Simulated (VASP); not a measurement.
# CsCl (Pm-3m) in VASP: notebook

CsCl is run at these levels: PBE; tasks: single point.

Everything below comes from runs of VASP 6.6.1. Logs are shortened: lines on timing, memory, paths and dates and some standing lists are left out, and cuts for length are marked.

## 1. The cell of the first run

Symmetry: Pm-3m, No. 221, cubic system. The conventional cell has a = 4.181 Å, b = 4.181 Å, c = 4.181 Å, α = 90.00°, β = 90.00°, γ = 90.00°. Cs (site symmetry m-3m) has 8 Cl at 3.62 Å and 6 Cs at 4.18 Å within 4.8 Å. Cl (site symmetry m-3m) has 8 Cs at 3.62 Å and 6 Cl at 4.18 Å within 4.8 Å.

## 2. Single point, PBE (Rb replaced by Cs, lengths x 1.045, strained)

Input file INCAR:

```
SYSTEM = CsCl
PREC = Accurate ; ENCUT = 500
EDIFF = 1E-6 ; ISMEAR = 0
SIGMA = 0.1 ; LREAL = .False.
LASPH = .True. ; NELM = 120
ALGO = Normal ; ISIF = 2
LWAVE = .False. ; LCHARG = .False.
GGA = PE ; NBANDS = 15
GGA_COMPAT = .False.
```

Input file KPOINTS:

```
regular mesh
0
Gamma
  4 4 4
  0 0 0
```

Input file POSCAR:

```
CsCl
1.0
    4.1807826441      0.0000000000      0.0000000000
    0.0000000000      4.1807826441      0.0000000000
    0.0000000000      0.0000000000      4.1807826441
Cs Cl
1 1
Direct
    0.0000000000      0.0000000000      0.0000000000
    0.5000000000      0.5000000000      0.5000000000
```

Potentials or basis: VASP PAW PBE potentials, release 64 (Cs_sv, Cl).

Run with:

```console
$ cat potpaw_PBE.64/Cs_sv/POTCAR potpaw_PBE.64/Cl/POTCAR > POTCAR
$ mpirun -np 1 vasp_std > vasp.out
```

OUTCAR:

```text
SYSTEM = CsCl
   PREC = Accurate
   ENCUT = 500
   EDIFF = 1E-6
   ISMEAR = 0
   LREAL = .False.
   LASPH = .True.
   NELM = 120
   ISIF = 2
   GGA = PE

 ion  position               nearest neighbor table
   1  0.000  0.000  0.000-
   2  0.500  0.500  0.500-

  LATTYP: Found a simple cubic cell.
 ALAT       =     4.1807826441

  Lattice vectors:

 A1 = (   4.1807826441,   0.0000000000,   0.0000000000)
 A2 = (   0.0000000000,   4.1807826441,   0.0000000000)
 A3 = (   0.0000000000,   0.0000000000,   4.1807826441)

Analysis of symmetry for initial positions (statically):
=====================================================================
 Subroutine PRICEL returns:
 Original cell was already a primitive cell.

 Routine SETGRP: Setting up the symmetry group for a
 simple cubic supercell.

 Subroutine GETGRP returns: Found 48 space group operations
 (whereof 48 operations were pure point group operations)
 out of a pool of 48 trial point group operations.

The static configuration has the point symmetry O_h .

Analysis of symmetry for dynamics (positions and initial velocities):
=====================================================================
 Subroutine PRICEL returns:
 Original cell was already a primitive cell.

 Routine SETGRP: Setting up the symmetry group for a
 simple cubic supercell.

 Subroutine GETGRP returns: Found 48 space group operations
 (whereof 48 operations were pure point group operations)
 out of a pool of 48 trial point group operations.

The dynamic configuration has the point symmetry O_h .

 Subroutine INISYM returns: Found 48 space group operations
 (whereof 48 operations are pure point group operations),
 and found     1 'primitive' translations

----------------------------------------------------------------------------------------

                                     Primitive cell

  volume of cell :      73.0757

  direct lattice vectors                    reciprocal lattice vectors
     4.180782644  0.000000000  0.000000000     0.239189665  0.000000000  0.000000000
     0.000000000  4.180782644  0.000000000     0.000000000  0.239189665  0.000000000
     0.000000000  0.000000000  4.180782644     0.000000000  0.000000000  0.239189665

  length of vectors
     4.180782644  4.180782644  4.180782644     0.239189665  0.239189665  0.239189665

  position of ions in fractional coordinates (direct lattice)
     0.000000000  0.000000000  0.000000000
     0.500000000  0.500000000  0.500000000

  ion indices of the primitive-cell ions
   primitive index   ion index
                 1           1
                 2           2

----------------------------------------------------------------------------------------

 KPOINTS: regular mesh

Automatic generation of k-mesh.
 Grid dimensions read from file:
 generate k-points for:    4    4    4

 Generating k-lattice:

  Cartesian coordinates                     Fractional coordinates (reciprocal lattice)
     0.059797416  0.000000000  0.000000000     0.250000000  0.000000000  0.000000000
     0.000000000  0.059797416  0.000000000     0.000000000  0.250000000  0.000000000
     0.000000000  0.000000000  0.059797416     0.000000000  0.000000000  0.250000000

  Length of vectors
     0.059797416  0.059797416  0.059797416

  Shift w.r.t. Gamma in fractional coordinates (k-lattice)
     0.000000000  0.000000000  0.000000000

 Subroutine IBZKPT returns following result:
 ===========================================

 Found     10 irreducible k-points:

 Following reciprocal coordinates:
            Coordinates               Weight
  0.000000  0.000000  0.000000      1.000000
  0.250000  0.000000  0.000000      6.000000
  0.500000  0.000000  0.000000      3.000000
  0.250000  0.250000  0.000000     12.000000
  0.500000  0.250000  0.000000     12.000000
  0.500000  0.500000  0.000000      3.000000
  0.250000  0.250000  0.250000      8.000000
  0.500000  0.250000  0.250000     12.000000
  0.500000  0.500000  0.250000      6.000000
  0.500000  0.500000  0.500000      1.000000
   k-points           NKPTS =     10   k-points in BZ     NKDIM =     10   number of bands    NBANDS=     15
   number of dos      NEDOS =    301   number of ions     NIONS =      2
   total plane-waves  NPLWV =  27000
   dimension x,y,z NGX =    30 NGY =   30 NGZ =   30
   dimension x,y,z NGXF=    60 NGYF=   60 NGZF=   60
   ions per type =               1   1
   NGX,Y,Z   is equivalent  to a cutoff of  11.93, 11.93, 11.93 a.u.
   NGXF,Y,Z  is equivalent  to a cutoff of  23.86, 23.86, 23.86 a.u.
 SYSTEM =  CsCl
   PREC   = accura    normal or accurate (medium, high low for compatibility)
   ISTART =      0    job   : 0-new  1-cont  2-samecut
   ICHARG =      2    charge: 1-file 2-atom 10-const
   ISPIN  =      1    spin polarized calculation?
   LNONCOLLINEAR =      F non collinear calculations
   LSORBIT =      F    spin-orbit coupling
   LASPH  =      T    aspherical Exc in radial PAW
   ENCUT  =  500.0 eV  36.75 Ry    6.06 a.u.   7.62  7.62  7.62*2*pi/ulx,y,z
   NELM   =    120;   NELMIN=  2; NELMDL= -5     # of ELM steps
   EDIFF  = 0.1E-05   stopping-criterion for ELM
   LREAL  =      F    real-space projection
   EDIFFG = 0.1E-04   stopping-criterion for IOM
   NSW    =      0    number of steps for IOM
   IBRION =     -1    ionic relax: 0-MD 1-quasi-New 2-CG
   NFREE  =      0    steps in history (QN), initial steepest desc. (CG)
   ISIF   =      2    stress and relaxation
   ISYM   =      2    0-nonsym 1-usesym 2-fastsym
   POTIM  = 0.5000    time-step for ionic-motion
   TEBEG  =    0.0;   TEEND  =   0.0 temperature during run
   PSTRESS=    0.0 pullay stress
   NELECT =      16.0000    total number of electrons
   NUPDOWN=      -1.0000    fix difference up-down
   EMIN   =  10.00;   EMAX   =-10.00  energy-range for DOS
   EFERMI =   0.00;   METHOD = LEGACY
   ISMEAR =     0;   SIGMA  =   0.10  broadening in eV -4-tet -1-fermi 0-gaus
   EFERMI_NEDOS =   21; number of points for ismear=-14 and -15
   IALGO  =     38    algorithm
   IMIX   =      4    mixing-type and parameters
     AMIX     =   0.40;   BMIX     =  1.00
     AMIX_MAG =   1.60;   BMIX_MAG =  1.00
  volume/ion in A,a.u.               =      36.54       246.57
  Fermi-wavevector in a.u.,A,eV,Ry     =   0.986712  1.864616 13.246650  0.973601
  Thomas-Fermi vector in A             =   2.118113
   LORBIT       =      0    0 simple, 1 ext, 2 COOP (PROOUT), +10 PAW based schemes
   GGA     = PE    functional components
   LHFCALC =     F    Hartree Fock is set to
   AEXX    =    0.0000 exact exchange contribution
   IVDW    =     0    specifies the selected vdW correction
   LEPSILON=     F    determine dielectric tensor
   LRPA    =     F    only Hartree local field effects (RPA)
 non-spin polarized calculation
 Gauss-broadening in eV      SIGMA  =   0.10
  energy-cutoff  :      500.00
  volume of cell :       73.08
 maximum number of plane-waves:      1871
   NGX = 15   NGY = 15   NGZ = 15

 number of electron      15.9999994 magnetization

 Free energy of the ion-electron system (eV)
  ---------------------------------------------------
  ext. energy  EPLUGINS =         0.00000000
  ---------------------------------------------------
  free energy    TOTEN  =        -6.53929108 eV

  energy without entropy =       -6.53929108  energy(sigma->0) =       -6.53929108

 E-fermi :  -0.0609     XC(G=0):  -8.0671

 val. band max:       -0.5282939534   @ k =   0.0000   0.0000   0.0000
 cond. band min:       4.5460196599   @ k =   0.0000   0.0000   0.0000
 fundamental gap:      5.0743136133
 Fermi energy:        -0.0608544231

 k-point     1 :       0.0000    0.0000    0.0000
  band No.  band energies     occupation
      1     -19.9706      2.00000
      2     -12.6510      2.00000
      3      -6.4851      2.00000
      4      -6.4851      2.00000
      5      -6.4851      2.00000
      6      -0.5283      2.00000
      7      -0.5283      2.00000
      8      -0.5283      2.00000
      9       4.5460      0.00000
     10       4.8985      0.00000
     11       4.8985      0.00000
     12       9.3460      0.00000
     13       9.3460      0.00000
     14       9.3460      0.00000
     15      12.5205      0.00000

 k-point     2 :       0.2500    0.0000    0.0000
  band No.  band energies     occupation
      1     -19.9366      2.00000
      2     -12.6651      2.00000
      3      -6.7468      2.00000
      4      -6.4258      2.00000
      5      -6.4258      2.00000
      6      -1.1303      2.00000
      7      -0.6260      2.00000
      8      -0.6260      2.00000
      9       5.2803      0.00000
     10       5.6969      0.00000
     11       6.2276      0.00000
     12       8.9785      0.00000
     13       8.9785      0.00000
     14       9.6591      0.00000
     15      10.2504      0.00000

 k-point     3 :       0.5000    0.0000    0.0000
  band No.  band energies     occupation
      1     -19.9020      2.00000
      2     -12.6822      2.00000
      3      -6.9760      2.00000
      4      -6.3643      2.00000
      5      -6.3643      2.00000
      6      -1.6124      2.00000
      7      -0.7288      2.00000
      8      -0.7288      2.00000
      9       5.8606      0.00000
     10       6.8774      0.00000
     11       8.0873      0.00000
     12       8.7429      0.00000
     13       8.7971      0.00000
     14       8.7971      0.00000
     15      10.0904      0.00000
[... 91 lines left out ...]
 k-point     9 :       0.5000    0.5000    0.2500
  band No.  band energies     occupation
      1     -19.8148      2.00000
      2     -12.5341      2.00000
      3      -7.0729      2.00000
      4      -7.0729      2.00000
      5      -6.6448      2.00000
      6      -1.2360      2.00000
      7      -1.2360      2.00000
      8      -1.0915      2.00000
      9       6.5833      0.00000
     10       6.9734      0.00000
     11       7.5185      0.00000
     12       7.5185      0.00000
     13      10.4549      0.00000
     14      10.4549      0.00000
     15      11.5017      0.00000

 k-point    10 :       0.5000    0.5000    0.5000
  band No.  band energies     occupation
      1     -19.7866      2.00000
      2     -12.4985      2.00000
      3      -6.9677      2.00000
      4      -6.9677      2.00000
      5      -6.9677      2.00000
      6      -1.5244      2.00000
      7      -1.5244      2.00000
      8      -1.5244      2.00000
      9       7.7845      0.00000
     10       7.7845      0.00000
     11       7.7845      0.00000
     12       9.7594      0.00000
     13       9.7594      0.00000
     14       9.7594      0.00000
     15      11.6068      0.00000

------------------------ aborting loop because EDIFF is reached ----------------------------------------

  FORCE on cell =-STRESS in cart. coord.  units (eV):
  Direction    XX          YY          ZZ          XY          YZ          ZX
  --------------------------------------------------------------------------------------
  -------------------------------------------------------------------------------------
  Total        0.1300777      0.1300777      0.1300777      0.0000000      0.0000000     -0.0000000
  in kB        2.8519421      2.8519421      2.8519421      0.0000000      0.0000000     -0.0000000
  external PRESSURE =       2.8519421 kB  Pullay stress =       0.0000000 kB

 VOLUME and BASIS-vectors are now :
 -----------------------------------------------------------------------------
  energy-cutoff  :      500.00
  volume of cell :       73.08
      direct lattice vectors                 reciprocal lattice vectors
     4.180782644  0.000000000  0.000000000     0.239189665  0.000000000  0.000000000
     0.000000000  4.180782644  0.000000000     0.000000000  0.239189665  0.000000000
     0.000000000  0.000000000  4.180782644     0.000000000  0.000000000  0.239189665

 POSITION                                       TOTAL-FORCE (eV/Angst)
 -----------------------------------------------------------------------------------
      0.00000      0.00000      0.00000         0.000000      0.000000      0.000000
      2.09039      2.09039      2.09039         0.000000      0.000000      0.000000
 -----------------------------------------------------------------------------------
    total drift:                                0.000000      0.000000      0.000000

  FREE ENERGIE OF THE ION-ELECTRON SYSTEM (eV)
  ---------------------------------------------------
  free  energy   TOTEN  =        -6.5392910755 eV

  energy  without entropy=       -6.5392910755  energy(sigma->0) =       -6.53929108
```

It took 14 s on 1 thread of Intel Xeon 8259CL, shared host; peak memory 0.17 GiB.

Results:

```
Free energy            : -6.5393 eV
Pressure               : 0.3 GPa
Band gap on the k mesh : 5.07 eV
```

Levels at points of the mesh, in eV from the valence-band top:
```csv
k point,band 4,band 5,band 6,band 7,band 8,band 9,band 10,band 11,band 12,band 13
"(0.00, 0.00, 0.00)",-5.96,-5.96,0.00,0.00,0.00,5.07,5.43,5.43,9.87,9.87
"(0.50, 0.00, 0.00)",-5.84,-5.84,-1.08,-0.20,-0.20,6.39,7.41,8.62,9.27,9.33
"(0.50, 0.50, 0.00)",-6.64,-5.76,-0.42,-0.42,-0.04,5.91,5.99,7.93,7.93,11.58
"(0.50, 0.50, 0.50)",-6.44,-6.44,-1.00,-1.00,-1.00,8.31,8.31,8.31,10.29,10.29
```

Caveat: the cell differs from its parent crystal (Rb replaced by Cs, lengths x 1.045, strained); spin-orbit coupling is left out, which moves the levels of the heavy elements.

## 3. Single point, PBE (Rb replaced by Cs, lengths x 1.045, strained)

Input file INCAR:

```
ALGO = Normal ; EDIFF = 1E-6
ENCUT = 500 ; GGA = PE
GGA_COMPAT = False ; ISIF = 2
ISMEAR = 0 ; LASPH = True
LCHARG = True ; LELF = True
LREAL = False ; LVHAR = True
LWAVE = False ; NBANDS = 15
NELM = 120 ; PREC = Accurate
SIGMA = 0.02
```

Input file KPOINTS:

```
k-points
0
Gamma
  6 6 6
```

POSCAR is that of step 2.

Potentials or basis: VASP PAW PBE potentials, release 64 (Cs_sv, Cl).

Run with:

```console
$ cat potpaw_PBE.64/Cs_sv/POTCAR potpaw_PBE.64/Cl/POTCAR > POTCAR
$ mpirun -np 1 vasp_std > vasp.out
```

Run time: 22 s. Hardware: 1 thread of Intel Xeon 8259CL, shared host; peak memory 0.17 GiB.

Results (log left out):

| Quantity | Value |
| --- | --- |
| Free energy | -6.5397 eV |
| Pressure | 0.3 GPa |
| Band gap on the k mesh | 5.07 eV |

Levels at points of the mesh, in eV from the valence-band top:
| k point | band 6 | band 7 | band 8 | band 9 | band 10 | band 11 |
| --- | --- | --- | --- | --- | --- | --- |
| (0.00, 0.00, 0.00) | 0.00 | 0.00 | 0.00 | 5.07 | 5.43 | 5.43 |
| (0.50, 0.00, 0.00) | -1.08 | -0.20 | -0.20 | 6.39 | 7.41 | 8.62 |
| (0.50, 0.50, 0.00) | -0.42 | -0.42 | -0.04 | 5.91 | 5.99 | 7.93 |
| (0.50, 0.50, 0.50) | -1.00 | -1.00 | -1.00 | 8.31 | 8.31 | 8.31 |

Caveat: the cell differs from its parent crystal (Rb replaced by Cs, lengths x 1.045, strained); spin-orbit coupling is left out, which moves the levels of the heavy elements.

## 4. Single point, PBE

Input file INCAR:

```
PREC = Accurate
ENCUT = 500
EDIFF = 1E-6
ISMEAR = 0
SIGMA = 0.02
LREAL = F
LASPH = T
NELM = 120
ALGO = Normal
ISIF = 2
LWAVE = F
LCHARG = F
GGA = PE
NBANDS = 15
GGA_COMPAT = F
```

Input file KPOINTS:

```
Automatic mesh
0
Gamma
  6 6 6
  0.5 0.5 0.5
```

POSCAR is that of step 3.

Run with:

```console
$ cat potpaw_PBE.64/Cs_sv/POTCAR potpaw_PBE.64/Cl/POTCAR > POTCAR
$ mpirun -np 1 vasp_std > vasp.out
```

Wall time 13 s (1 thread of Intel Xeon 8259CL, shared host); peak memory 0.16 GiB.

The run converged. Its results:

| Item | Value |
| --- | --- |
| Free energy | -6.5397 eV |
| Pressure | 0.3 GPa |
| Band gap on the k mesh | 5.58 eV |

Levels at points of the mesh, in eV from the valence-band top:
```tsv
k point	band 5	band 6	band 7	band 8	band 9	band 10	band 11	band 12
(0.08, 0.08, 0.08)	-5.89	-0.15	0.00	0.00	5.58	5.78	5.78	9.65
```

Caveat: spin-orbit coupling is left out, which moves the levels of the heavy elements; a shifted mesh leaves out Γ, where band edges can lie. A k mesh can miss the band edges.

## 5. Summary

```csv
k mesh,smearing,gap on the mesh (eV),pressure (GPa)
4 × 4 × 4,gaussian 0.1 eV,5.07,0.3
6 × 6 × 6,gaussian 0.02 eV,5.07,0.3
"6 × 6 × 6, shifted",gaussian 0.02 eV,5.58,0.3
```

Alike in all rows: task single point; level PBE; potentials or basis VASP PAW PBE potentials, release 64 (Cs_sv, Cl); no spin polarisation; cell as given; cutoff (eV) 500.

Caveats: spin-orbit coupling is left out, which moves the levels of the heavy elements; a shifted mesh leaves out Γ, where band edges can lie (at least some runs).

Absolute energies hang on the potentials; compare differences alone.
